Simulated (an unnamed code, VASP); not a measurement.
## Two plane-wave programs on SiGe

```
Si Ge
1.0
     3.90445    0.00000    0.00000
    -1.95223    3.38135    0.00000
     0.00000    0.00000    6.45078
Si Ge
2 2
Direct
  0.66667 0.33333 0.87461
  0.33333 0.66667 0.37461
  0.66667 0.33333 0.50039
  0.33333 0.66667 0.00039
```

Alike in both runs: task relaxation of cell and atoms; functional r2SCAN; k mesh 12 × 12 × 4; occupations gaussian, width 0.02 eV; no spin polarisation.

|  | VASP | unnamed code |
| --- | --- | --- |
| version | VASP 6.6.1 | unnamed code |
| potentials or method | VASP PAW PBE potentials, release 64 (Si, Ge_d), cutoff 550 eV | scalar-relativistic, plane waves, PAW |
| valence electrons in the cell | 36 | 36 |

|  | VASP | unnamed code | unnamed code less VASP |
| --- | --- | --- | --- |
| gap on the k mesh at the Fermi level, each at its own relaxed structure (eV) | 0.66 | 0.66 | +0.001 |
| relaxed volume (Å³/atom) | 21.30 | 21.30 | +0.003 |
| relaxed length of the cell vector where the two differ most (Å) | 6.452 | 6.454 | +0.0021 |

VASP's potentials were made for PBE, not for r2SCAN.

Time and hardware:

- unnamed code: 37 s of wall time on 1 thread of an Intel Xeon 6975P-C (Granite Rapids), started by `dft run input.yaml --threads 1 --pin off --max-ram 2560MiB --backend cpu --events-out ev --progress --plain --runs-dir out`.

Each time is that of a single run on a shared host, so it is rough. The unnamed code's time covers its whole relaxation, of 4 steps. The unnamed code was a development build.
